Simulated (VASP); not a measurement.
Wanted: the native input for a VASP 6.6.1 run.

```yaml
Task: single point
Functional: r2SCAN
Potentials_or_basis: VASP PAW PBE potentials, release 64 (Al, Cu)
Cutoff: 520 eV
k_mesh: 16 × 16 × 16
Occupations: gaussian, width 0.15 eV
Spin: no spin polarisation
Dipole_correction: no
Further_INCAR_settings: ALGO = Normal; EDIFF = 1e-06; NBANDS = 16
```

Crystal: Al2Cu.

```
Al Cu
1.0
    -2.02736    2.02736    2.86699
     2.02736   -2.02736    2.86699
     2.02736    2.02736   -2.86699
Al Cu
2 1
Cartesian
  0.1000 2.0274 1.4335
  1.9274 0.0000 1.4335
  0.0000 0.0000 2.8670
```

This cell differs from its parent crystal: atoms displaced along a vibrational mode.

The input as run:

POSCAR

```
Al2Cu
1.0
   -2.0273575168      2.0273575168      2.8669875134
    2.0273575168     -2.0273575168      2.8669875134
    2.0273575168      2.0273575168     -2.8669875134
Al Cu
2 1
Direct
    0.7500000000      0.2746626456      0.5246626456
    0.2500000000      0.7253373544      0.4753373544
    0.5000000000      0.5000000000      0.0000000000
```

INCAR.step1

```
PREC = Accurate
ENCUT = 520
ISMEAR = 0
SIGMA = 0.15
LREAL = False
LASPH = True
NELM = 80
NBANDS = 16
GGA = PE
ALGO = Normal
EDIFF = 1E-4
LWAVE = True
LCHARG = False
```

INCAR.step2

```
PREC = Accurate
ENCUT = 520
EDIFF = 1E-6
ISMEAR = 0
SIGMA = 0.15
LREAL = False
LASPH = True
NELM = 80
ALGO = Normal
ISIF = 2
LWAVE = False
LCHARG = False
METAGGA = R2SCAN
LMIXTAU = True
NBANDS = 16
ISTART = 1
```

KPOINTS

```
Automatic mesh
0
Gamma
  16 16 16
```

Potentials or basis: VASP PAW PBE potentials, release 64 (Al, Cu).

The run is started by

```bash
$ cat potpaw_PBE.64/Al/POTCAR potpaw_PBE.64/Cu/POTCAR > POTCAR
$ cp INCAR.step1 INCAR
$ mpirun -np 1 vasp_std > vasp.out
$ cp INCAR.step2 INCAR
$ mpirun -np 1 vasp_std > vasp.out
```

It gave:

```
Pressure               : 0.7 GPa
Largest force          : 0.844 eV/Å
Band gap on the k mesh : zero (an odd number of electrons rules out a gap without spin polarisation)
```

Caveat: the cell differs from its parent crystal (atoms displaced along a vibrational mode); the PAW data sets were made with another functional, which shifts forces and pressure a little.

Run time: 31 min on 1 thread of Oxide Virtual Turin-like Processor, with other jobs on the host, peak memory 0.8 GiB.
